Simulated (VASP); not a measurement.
# ScRu3 (Pm-3m) in VASP: a series of runs

Aim: see how the results for ScRu3 move with the level of theory and the settings. Levels: revPBE+D3(BJ), PBE+D3(BJ), PBE+D4. Tasks: single point, relaxation of cell and atoms.

Everything below comes from runs of VASP 6.6.1. Logs are shortened: lines on timing, memory, paths and dates and some standing lists are left out, and cuts for length are marked.

### 1 The cell of the first run

It takes space group Pm-3m (No. 221, cubic). Conventional cell: a = 3.868 Å, b = 3.868 Å, c = 3.868 Å, α = 90.00°, β = 90.00°, γ = 90.00°. Sc (site symmetry m-3m) has 12 Ru at 2.74 Å within 3.6 Å. Ru (site symmetry 4/mmm) has 4 Sc at 2.74 Å and 8 Ru at 2.74 Å within 3.6 Å.

### 2 Single point, revPBE+D3(BJ)

Contents of INCAR:

```
PREC     = Accurate       # precision mode
ENCUT    = 520            # plane-wave cutoff, eV
EDIFF    = 1E-6           # SCF threshold, eV
ISMEAR   = -1             # smearing method
SIGMA    = 0.1            # smearing width, eV
LREAL    = F              # projectors in reciprocal space
LASPH    = T              # aspherical terms in the spheres
NELM     = 100            # most SCF steps
ALGO     = Normal         # electronic algorithm
ISIF     = 2              # what is computed and relaxed
LWAVE    = F              # write WAVECAR
LCHARG   = T              # write CHGCAR
GGA      = RE             # functional
IVDW     = 12             # dispersion correction
LELF     = T              # ELF
LVHAR    = T            
NBANDS   = 34             # bands
```

Contents of KPOINTS:

```
Automatic mesh
0
Gamma
  6 6 6
```

Contents of POSCAR:

```
ScRu3
1.0
    3.8679005697      0.0000000000      0.0000000000
    0.0000000000      3.8679005697      0.0000000000
    0.0000000000      0.0000000000      3.8679005697
Sc Ru
1 3
Direct
    0.0000000000      0.0000000000      0.0000000000
    0.0000000000      0.5000000000      0.5000000000
    0.5000000000      0.0000000000      0.5000000000
    0.5000000000      0.5000000000      0.0000000000
```

Potentials or basis: VASP PAW PBE potentials, release 64 (Sc_sv, Ru_pv).

Started as:

```
$ cat potpaw_PBE.64/Sc_sv/POTCAR potpaw_PBE.64/Ru_pv/POTCAR > POTCAR
$ mpirun -np 1 vasp_std > vasp.out
```

OUTCAR:

```text
PREC = Accurate
   ENCUT = 520
   EDIFF = 1E-6
   ISMEAR = -1
   LREAL = F
   LASPH = T
   NELM = 100
   ISIF = 2
   GGA = RE
   IVDW = 12
 IVDW          = 12

 ion  position               nearest neighbor table
   1  0.000  0.000  0.000-   2 2.74   3 2.74   4 2.74   2 2.74   3 2.74   2 2.74   4 2.74   2 2.74
                             3 2.74   4 2.74   3 2.74   4 2.74
   2  0.000  0.500  0.500-   1 2.74   3 2.74   4 2.74   1 2.74   4 2.74   1 2.74   3 2.74   1 2.74
                             3 2.74   4 2.74   4 2.74   3 2.74
   3  0.500  0.000  0.500-   1 2.74   2 2.74   4 2.74   1 2.74   4 2.74   2 2.74   4 2.74   4 2.74
                             1 2.74   2 2.74   1 2.74   2 2.74
   4  0.500  0.500  0.000-   1 2.74   2 2.74   3 2.74   2 2.74   3 2.74   1 2.74   3 2.74   3 2.74
                             1 2.74   2 2.74   2 2.74   1 2.74

  LATTYP: Found a simple cubic cell.
 ALAT       =     3.8679005697

  Lattice vectors:

 A1 = (   3.8679005697,   0.0000000000,   0.0000000000)
 A2 = (   0.0000000000,   3.8679005697,   0.0000000000)
 A3 = (   0.0000000000,   0.0000000000,   3.8679005697)

Analysis of symmetry for initial positions (statically):
=====================================================================
 Subroutine PRICEL returns:
 Original cell was already a primitive cell.

 Routine SETGRP: Setting up the symmetry group for a
 simple cubic supercell.

 Subroutine GETGRP returns: Found 48 space group operations
 (whereof 48 operations were pure point group operations)
 out of a pool of 48 trial point group operations.

The static configuration has the point symmetry O_h .

Analysis of symmetry for dynamics (positions and initial velocities):
=====================================================================
 Subroutine PRICEL returns:
 Original cell was already a primitive cell.

 Routine SETGRP: Setting up the symmetry group for a
 simple cubic supercell.

 Subroutine GETGRP returns: Found 48 space group operations
 (whereof 48 operations were pure point group operations)
 out of a pool of 48 trial point group operations.

The dynamic configuration has the point symmetry O_h .

 Subroutine INISYM returns: Found 48 space group operations
 (whereof 48 operations are pure point group operations),
 and found     1 'primitive' translations

----------------------------------------------------------------------------------------

                                     Primitive cell

  volume of cell :      57.8663

  direct lattice vectors                    reciprocal lattice vectors
     3.867900570  0.000000000  0.000000000     0.258538187  0.000000000  0.000000000
     0.000000000  3.867900570  0.000000000     0.000000000  0.258538187  0.000000000
     0.000000000  0.000000000  3.867900570     0.000000000  0.000000000  0.258538187

  length of vectors
     3.867900570  3.867900570  3.867900570     0.258538187  0.258538187  0.258538187

  position of ions in fractional coordinates (direct lattice)
     0.000000000  0.000000000  0.000000000
     0.000000000  0.500000000  0.500000000
     0.500000000  0.000000000  0.500000000
     0.500000000  0.500000000  0.000000000

  ion indices of the primitive-cell ions
   primitive index   ion index
                 1           1
                 2           2
                 3           3
                 4           4

----------------------------------------------------------------------------------------

 KPOINTS: Automatic mesh

Automatic generation of k-mesh.
 Grid dimensions read from file:
 generate k-points for:    6    6    6

 Generating k-lattice:

  Cartesian coordinates                     Fractional coordinates (reciprocal lattice)
     0.043089698  0.000000000  0.000000000     0.166666667  0.000000000  0.000000000
     0.000000000  0.043089698  0.000000000     0.000000000  0.166666667  0.000000000
     0.000000000  0.000000000  0.043089698     0.000000000  0.000000000  0.166666667

  Length of vectors
     0.043089698  0.043089698  0.043089698

  Shift w.r.t. Gamma in fractional coordinates (k-lattice)
     0.000000000  0.000000000  0.000000000

 Subroutine IBZKPT returns following result:
 ===========================================

 Found     20 irreducible k-points:

 Following reciprocal coordinates:
            Coordinates               Weight
  0.000000  0.000000  0.000000      1.000000
  0.166667  0.000000  0.000000      6.000000
  0.333333  0.000000  0.000000      6.000000
  0.500000  0.000000  0.000000      3.000000
  0.166667  0.166667  0.000000     12.000000
  0.333333  0.166667  0.000000     24.000000
[... 12 lines left out ...]
  0.500000  0.500000  0.333333      6.000000
  0.500000  0.500000  0.500000      1.000000
   k-points           NKPTS =     20   k-points in BZ     NKDIM =     20   number of bands    NBANDS=     34
   number of dos      NEDOS =    301   number of ions     NIONS =      4
   total plane-waves  NPLWV =  27000
[... 26 lines left out ...]
   NELECT =      53.0000    total number of electrons
   NUPDOWN=      -1.0000    fix difference up-down
   EMIN   =  10.00;   EMAX   =-10.00  energy-range for DOS
   EFERMI =   0.00;   METHOD = LEGACY
   ISMEAR =    -1;   SIGMA  =   0.10  broadening in eV -4-tet -1-fermi 0-gaus
   EFERMI_NEDOS =   21; number of points for ismear=-14 and -15
   IALGO  =     38    algorithm
   IMIX   =      4    mixing-type and parameters
     AMIX     =   0.40;   BMIX     =  1.00
     AMIX_MAG =   1.60;   BMIX_MAG =  1.00
  volume/ion in A,a.u.               =      14.47        97.63
  Fermi-wavevector in a.u.,A,eV,Ry     =   1.589857  3.004395 34.390716  2.527646
  Thomas-Fermi vector in A             =   2.688642
   LORBIT       =      0    0 simple, 1 ext, 2 COOP (PROOUT), +10 PAW based schemes
   GGA     = RE    functional components
   LHFCALC =     F    Hartree Fock is set to
   AEXX    =    0.0000 exact exchange contribution
   IVDW    =    12    specifies the selected vdW correction
   LEPSILON=     F    determine dielectric tensor
   LRPA    =     F    only Hartree local field effects (RPA)
 non-spin polarized calculation
  energy-cutoff  :      520.00
  volume of cell :       57.87
 maximum number of plane-waves:      1596
 NGX is ok and might be reduce to    30

 number of electron      53.0000014 magnetization

 Free energy of the ion-electron system (eV)
  ---------------------------------------------------
  ext. energy  EPLUGINS =         0.00000000
  ---------------------------------------------------
  free energy    TOTEN  =       -32.17866568 eV

  energy without entropy =      -32.01343539  energy(sigma->0) =      -32.09605053

 E-fermi :  10.3936     XC(G=0): -13.2622

 val. band max:       10.3597068783   @ k =   0.5000   0.5000   0.1667
 cond. band min:      10.4334794778   @ k =   0.5000   0.3333   0.0000
 fundamental gap:      0.0737725995
 Fermi energy:        10.3935684768

 k-point     1 :       0.0000    0.0000    0.0000
  band No.  band energies     occupation
      1     -37.7010      2.00000
      2     -32.2081      2.00000
      3     -32.2081      2.00000
      4     -32.2081      2.00000
      5     -31.7811      2.00000
      6     -31.7811      2.00000
[... 26 lines left out ...]
     33      15.1157      0.00000
     34      15.1157      0.00000

 k-point     2 :       0.1667    0.0000    0.0000
  band No.  band energies     occupation
      1     -37.7027      2.00000
      2     -32.1863      2.00000
      3     -32.1863      2.00000
      4     -32.1700      2.00000
      5     -31.7887      2.00000
      6     -31.7887      2.00000
[... 26 lines left out ...]
     33      14.8870      0.00000
     34      15.0527      0.00000

 k-point     3 :       0.3333    0.0000    0.0000
  band No.  band energies     occupation
      1     -37.7060      2.00000
      2     -32.1349      2.00000
      3     -32.1349      2.00000
      4     -32.0666      2.00000
      5     -31.8141      2.00000
      6     -31.8141      2.00000
[... 26 lines left out ...]
     33      14.4542      0.00000
     34      14.4759      0.00000
[... 556 lines left out ...]
 k-point    19 :       0.5000    0.5000    0.3333
  band No.  band energies     occupation
      1     -37.6977      2.00000
      2     -32.4088      2.00000
      3     -32.0991      2.00000
      4     -32.0687      2.00000
      5     -32.0687      2.00000
      6     -31.7384      2.00000
[... 26 lines left out ...]
     33      14.6080      0.00000
     34      14.6080      0.00000

 k-point    20 :       0.5000    0.5000    0.5000
  band No.  band energies     occupation
      1     -37.6949      2.00000
      2     -32.4526      2.00000
      3     -32.1044      2.00000
      4     -32.1044      2.00000
      5     -32.1044      2.00000
      6     -31.6933      2.00000
[... 26 lines left out ...]
     33      14.7852      0.00000
     34      14.7852      0.00000

------------------------ aborting loop because EDIFF is reached ----------------------------------------

 Edisp (eV)   -4.51960

 E8    (eV) :    -3.2516

  FORCE on cell =-STRESS in cart. coord.  units (eV):
  Direction    XX          YY          ZZ          XY          YZ          ZX
  --------------------------------------------------------------------------------------
  -------------------------------------------------------------------------------------
  Total       0.12181     0.12181     0.12181     0.00000    -0.00000    -0.00000
  in kB       3.37271     3.37271     3.37271     0.00000    -0.00000    -0.00000
  external pressure =        3.37 kB  Pullay stress =        0.00 kB

 VOLUME and BASIS-vectors are now :
 -----------------------------------------------------------------------------
  energy-cutoff  :      520.00
  volume of cell :       57.87
      direct lattice vectors                 reciprocal lattice vectors
     3.867900570  0.000000000  0.000000000     0.258538187  0.000000000  0.000000000
     0.000000000  3.867900570  0.000000000     0.000000000  0.258538187  0.000000000
     0.000000000  0.000000000  3.867900570     0.000000000  0.000000000  0.258538187

 POSITION                                       TOTAL-FORCE (eV/Angst)
 -----------------------------------------------------------------------------------
      0.00000      0.00000      0.00000         0.000000      0.000000      0.000000
      0.00000      1.93395      1.93395         0.000000      0.000000      0.000000
      1.93395      0.00000      1.93395         0.000000      0.000000      0.000000
      1.93395      1.93395      0.00000         0.000000      0.000000      0.000000
 -----------------------------------------------------------------------------------
    total drift:                                0.000000      0.000000     -0.000000

  FREE ENERGIE OF THE ION-ELECTRON SYSTEM (eV)
  ---------------------------------------------------
  free  energy   TOTEN  =       -36.6982701570 eV

  energy  without entropy=      -36.5330398681  energy(sigma->0) =      -36.61565501
```

Run time: 23 s. Hardware: 1 thread of AMD EPYC 9R45 (Zen 5), shared host; peak memory 0.16 GiB.

What came out:

```yaml
Free_energy: -36.6983 eV
Pressure: 0.3 GPa
Band_gap_on_the_k_mesh: zero (an odd number of electrons rules out a gap without spin polarisation)
Dispersion_energy_per_atom: -1.130 eV
```

Caveat: the dispersion term is far too large for a dense solid, which distorts pressure and volume; the PAW data sets were made with another functional, which shifts forces and pressure a little.

### 3 Single point, PBE+D3(BJ)

This run uses another cell than the first one, of 14.67 Å³/atom.

Contents of INCAR:

```
SYSTEM = ScRu3
PREC = Accurate
ENCUT = 520
EDIFF = 1E-6
ISMEAR = -1
SIGMA = 0.1
LREAL = .False.
LASPH = .True.
NELM = 80
ALGO = Normal
ISIF = 2
LWAVE = .False.
LCHARG = .False.
GGA = PE
IVDW = 12
NBANDS = 34
```

Contents of KPOINTS:

```
Automatic mesh
0
Gamma
  6 6 6
  0 0 0
```

Contents of POSCAR:

```
ScRu3
1.0
    3.8860816759      0.0000000000      0.0000000000
    0.0000000000      3.8860816759      0.0000000000
    0.0000000000      0.0000000000      3.8860816759
Sc Ru
1 3
Direct
    0.0000000000      0.0000000000      0.0000000000
    0.0000000000      0.5000000000      0.5000000000
    0.5000000000      0.0000000000      0.5000000000
    0.5000000000      0.5000000000      0.0000000000
```

Potentials or basis: VASP PAW PBE potentials, release 64 (Sc_sv, Ru_pv).

Started as:

```
$ cat potpaw_PBE.64/Sc_sv/POTCAR potpaw_PBE.64/Ru_pv/POTCAR > POTCAR
$ mpirun -np 1 vasp_std > vasp.out
```

It took 22 s on 1 thread of AMD EPYC 9R45 (Zen 5), shared host; peak memory 0.16 GiB.

The run converged. Its results:

- Free energy: -36.4546 eV
- Pressure: 0.3 GPa
- Band gap on the k mesh: zero (an odd number of electrons rules out a gap without spin polarisation)
- Dispersion energy per atom: -0.593 eV

Levels at points of the mesh, in eV from the Fermi level:
```csv
k point,band 24,band 25,band 26,band 27,band 28,band 29,band 30,band 31
"(0.00, 0.00, 0.00)",0.71,0.71,1.91,2.39,2.39,2.39,4.09,4.09
"(0.50, 0.00, 0.00)",-0.86,-0.61,-0.21,-0.21,-0.09,1.00,2.39,2.75
"(0.50, 0.50, 0.00)",-1.57,-0.79,-0.77,-0.77,-0.15,0.12,0.20,3.29
"(0.50, 0.50, 0.50)",-0.55,-0.55,1.10,1.72,1.72,1.72,1.93,1.93
```

### 4 Single point, PBE+D4

This run uses another cell than the first one, of 14.79 Å³/atom.

Contents of INCAR:

```
SYSTEM = ScRu3
ALGO     = Normal         ! electronic algorithm
EDIFF    = 1E-6           ! SCF threshold, eV
ENCUT    = 520            ! plane-wave cutoff, eV
GGA      = PE             ! functional
ISIF     = 2              ! what is computed and relaxed
ISMEAR   = -1             ! smearing method
IVDW     = 13             ! dispersion correction
LASPH    = .TRUE.         ! aspherical terms in the spheres
LCHARG   = .FALSE.        ! write CHGCAR
LREAL    = .FALSE.        ! projectors in reciprocal space
LWAVE    = .FALSE.        ! write WAVECAR
NBANDS   = 34             ! bands
NELM     = 100            ! most SCF steps
PREC     = Accurate       ! precision mode
SIGMA    = 0.1            ! smearing width, eV
```

Contents of KPOINTS:

```
k-points
0
G
  6 6 6
  0 0 0
```

Contents of POSCAR:

```
ScRu3
1.0
    3.8967029291      0.0000000000      0.0000000000
    0.0000000000      3.8967029291      0.0000000000
    0.0000000000      0.0000000000      3.8967029291
Sc Ru
1 3
Direct
    0.0000000000      0.0000000000      0.0000000000
    0.0000000000      0.5000000000      0.5000000000
    0.5000000000      0.0000000000      0.5000000000
    0.5000000000      0.5000000000      0.0000000000
```

Started as:

```
$ cat potpaw_PBE.64/Sc_sv/POTCAR potpaw_PBE.64/Ru_pv/POTCAR > POTCAR
$ mpirun -np 1 vasp_std > vasp.out
```

Wall time 23 s (1 thread of AMD EPYC 9R45 (Zen 5), shared host); peak memory 0.15 GiB.

The run converged. Its results:

| Item | Value |
| --- | --- |
| Free energy | -35.9919 eV |
| Pressure | 0.3 GPa |
| Band gap on the k mesh | zero (an odd number of electrons rules out a gap without spin polarisation) |
| Dispersion energy per atom | -0.472 eV |

Levels at points of the mesh, in eV from the Fermi level:
```csv
k point,band 24,band 25,band 26,band 27,band 28,band 29,band 30,band 31
"(0.00, 0.00, 0.00)",0.70,0.70,1.88,2.36,2.36,2.36,4.05,4.05
"(0.50, 0.00, 0.00)",-0.86,-0.60,-0.21,-0.21,-0.09,0.98,2.36,2.73
"(0.50, 0.50, 0.00)",-1.55,-0.78,-0.76,-0.76,-0.14,0.11,0.20,3.27
"(0.50, 0.50, 0.50)",-0.54,-0.54,1.09,1.70,1.70,1.70,1.91,1.91
```

### 5 Relaxation of cell and atoms, PBE+D4

This run uses another cell than the first one, of 15.27 Å³/atom.

Contents of INCAR:

```
SYSTEM = ScRu3
PREC = Accurate
ENCUT = 600
EDIFF = 1E-6
ISMEAR = -1
SIGMA = 0.1
LREAL = .FALSE.
LASPH = .TRUE.
NELM = 60
ALGO = Normal
ISIF = 3
LWAVE = .FALSE.
LCHARG = .FALSE.
GGA = PE
IVDW = 13
IBRION = 2
NSW = 80
EDIFFG = -0.03
```

Contents of KPOINTS:

```
Automatic mesh
0
G
  6 6 6
  0 0 0
```

Contents of POSCAR:

```
ScRu3
1.0
    3.9384400000      0.0000000000      0.0000000000
    0.0000000000      3.9384400000      0.0000000000
    0.0000000000      0.0000000000      3.9384400000
Sc Ru
1 3
Direct
    0.0000000000      0.0000000000      0.0000000000
    0.0000000000      0.5000000000      0.5000000000
    0.5000000000      0.0000000000      0.5000000000
    0.5000000000      0.5000000000      0.0000000000
```

Started as:

```
$ cat potpaw_PBE.64/Sc_sv/POTCAR potpaw_PBE.64/Ru_pv/POTCAR > POTCAR
$ mpirun -np 1 vasp_std > vasp.out
```

Run time: 64 s. Hardware: 1 thread of AMD EPYC 9R45 (Zen 5), shared host; peak memory 0.17 GiB.

It converged, with:

| Property | Result |
| --- | --- |
| Free energy | -35.9947 eV |
| Relaxed volume | 14.82 Å³/atom |
| Relaxed cell | a = 3.899 Å, b = 3.899 Å, c = 3.899 Å, α = 90.00°, β = 90.00°, γ = 90.00° |
| Space group after relaxing (to 0.1 Å) | Pm-3m (No. 221) |
| Energy gained by relaxing | 9.2 meV/atom |
| Ionic steps | 3 |
| Pressure after relaxing | -0.1 GPa |
| Band gap on the k mesh | zero (an odd number of electrons rules out a gap without spin polarisation) |
| Dispersion energy per atom | -0.471 eV |

The path:
| step | energy change (eV) | largest force (eV/Å) | pressure (GPa) | volume (Å³) |
| --- | --- | --- | --- | --- |
| 1 | 0.0000 | 0.0000 | -6.20 | 61.09 |
| 2 | 0.0943 | 0.0000 | 13.72 | 56.01 |
| 3 | -0.0368 | 0.0000 | -0.12 | 59.27 |

Final structure:
```
Sc Ru
1.0
     3.89893    0.00000    0.00000
     0.00000    3.89893    0.00000
     0.00000    0.00000    3.89893
Sc Ru
1 3
Cartesian
  0.0000 0.0000 0.0000
  0.0000 1.9495 1.9495
  1.9495 0.0000 1.9495
  1.9495 1.9495 0.0000
```

Levels at points of the mesh, in eV from the Fermi level:
| k point | band 23 | band 24 | band 25 | band 26 | band 27 | band 28 | band 29 | band 30 | band 31 |
| --- | --- | --- | --- | --- | --- | --- | --- | --- | --- |
| (0.00, 0.00, 0.00) | -1.14 | 0.70 | 0.70 | 1.88 | 2.35 | 2.35 | 2.35 | 4.05 | 4.12 |
| (0.50, 0.00, 0.00) | -2.03 | -0.86 | -0.60 | -0.21 | -0.21 | -0.09 | 0.98 | 2.35 | 2.72 |
| (0.50, 0.50, 0.00) | -2.02 | -1.55 | -0.78 | -0.76 | -0.76 | -0.14 | 0.11 | 0.19 | 3.26 |
| (0.50, 0.50, 0.50) | -1.27 | -0.54 | -0.54 | 1.09 | 1.69 | 1.69 | 1.69 | 1.90 | 1.90 |

### 6 Overview

| task | level | cell | cutoff (eV) | gap on the mesh (eV) | pressure (GPa) |
| --- | --- | --- | --- | --- | --- |
| single point | revPBE+D3(BJ) | a = 3.868 Å, 4 atoms | 520 | none | 0.3 |
| single point | PBE+D3(BJ) | a = 3.886 Å, 4 atoms | 520 | none | 0.3 |
| single point | PBE+D4 | a = 3.897 Å, 4 atoms | 520 | none | 0.3 |
| relaxation of cell and atoms | PBE+D4 | relaxed from a = 3.938 Å, 4 atoms | 600 | none | -0.1 |

Alike in all rows: potentials or basis VASP PAW PBE potentials, release 64 (Sc_sv, Ru_pv); no spin polarisation; k mesh 6 × 6 × 6; smearing fermi-dirac 0.1 eV.

Caveats: the dispersion term is far too large for a dense solid, which distorts pressure and volume (at least some runs); the PAW data sets were made with another functional, which shifts forces and pressure a little (at least some runs).

Absolute energies hang on the potentials; compare differences alone.

The gap in the log of VASP goes by the Fermi energy; the results here count the filled bands.